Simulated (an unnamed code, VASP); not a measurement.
# Two plane-wave programs on Fe3Co

The input POSCAR:

```
Fe3Co
1.0
    4.0235794450      0.0000000000      0.0000000000
    0.0000000000      4.0235794450      0.0000000000
    0.0000000000      0.0000000000      2.8277051700
Fe Co
3 1
Direct
    0.5000000000      0.5000000000      0.0000000000
    0.5000000000      0.0000000000      0.5000000000
    0.0000000000      0.5000000000      0.5000000000
    0.0000000000      0.0000000000      0.0000000000
```

Contents of INCAR.step1:

```
PREC = Accurate ; ENCUT = 520
ISMEAR = 0 ; SIGMA = 0.1
LREAL = F ; LASPH = T
NELM = 150 ; ISPIN = 2
MAGMOM = 2.96 3.16 3.16 2.11 ; LMAXMIX = 4
NBANDS = 28 ; GGA = PE
ALGO = Normal ; EDIFF = 1E-4
LWAVE = T ; LCHARG = F
```

File INCAR.step2:

```
PREC = Accurate ; ENCUT = 520
EDIFF = 1E-7 ; ISMEAR = 0
SIGMA = 0.1 ; LREAL = F
LASPH = T ; NELM = 150
ALGO = Normal ; ISIF = 2
LWAVE = F ; LCHARG = T
ISPIN = 2 ; MAGMOM = 2.96 3.16 3.16 2.11
LORBIT = 11 ; LMAXMIX = 4
METAGGA = R2SCAN ; LMIXTAU = T
LELF = T ; LVHAR = T
NBANDS = 28 ; ISTART = 1
```

KPOINTS

```
regular mesh
0
Gamma
  2 2 2
```

Input for the unnamed code:

```yaml
crystal:
  lattice:
    - [4.023579445, 0.0, 0.0]
    - [0.0, 4.023579445, 0.0]
    - [0.0, 0.0, 2.82770517]
  atoms:
    - { symbol: Fe, position: [0.5, 0.5, 0.0], spin: 2.96 }
    - { symbol: Fe, position: [0.5, 0.0, 0.5], spin: 3.16 }
    - { symbol: Fe, position: [0.0, 0.5, 0.5], spin: 3.16 }
    - { symbol: Co, position: [0.0, 0.0, 0.0], spin: 2.11 }
basis:
  ecutwfc: 500
kpoints:
  mp_grid: { grid: [2, 2, 2] }
hamiltonian:
  xc: r2scan
scf:
  occupations: { method: gaussian, width: 0.1 }
output:
  forces: true
  stress: true
  eigenvalues: true
  populations: true
magnetization:
  spin_polarized: true
```

Alike in both runs: task single point; functional r2SCAN; k mesh 2 × 2 × 2; occupations gaussian, width 0.1 eV; collinear spin.

|  | VASP | unnamed code |
| --- | --- | --- |
| version | VASP 6.6.1 | unnamed code |
| potentials or method | VASP PAW PBE potentials, release 64 (Fe, Co) | scalar-relativistic, plane waves, PAW |
| plane-wave cutoff (eV) | 520 | 500 |
| valence electrons in the cell | 33 | 65 |

|  | VASP | unnamed code | unnamed code less VASP |
| --- | --- | --- | --- |
| gap on the k mesh at the Fermi level (eV) | none | none | - |
| pressure (GPa) | 10.1 | 10.4 | +0.28 |
| traceless stress, the component that is largest in VASP (GPa) | 6.05 | 6.39 | +0.340 |
| net moment per atom (μB) | 2.44 | 2.44 | 0.000 |
| size of the moment on the site where the two differ most (μB) | 1.70 | 1.83 | +0.125 |

VASP's potentials were made for PBE, not for r2SCAN. Site moments also hang on the region over which each program counts them. A gap of «none» marks a metal or a gap that the smearing closes. VASP's potentials hold 33 valence electrons a cell and the unnamed code's 65, so a difference there can come from the potentials and not from the codes. The unnamed code's warnings: stability check not made.

The k mesh is coarse, so the values compare programs but aren't converged.

Run times:

- unnamed code: 10 s of wall time on 1 thread of an Intel Xeon 6975P-C (Granite Rapids), started by `dft run input.yaml --threads 1 --pin off --max-ram 2560MiB --backend cpu --events-out ev --progress --plain --runs-dir out`.

Each run was timed once on a host shared with other jobs, which can slow it. A run may also have computed things that aren't shown. The unnamed code was a development build.
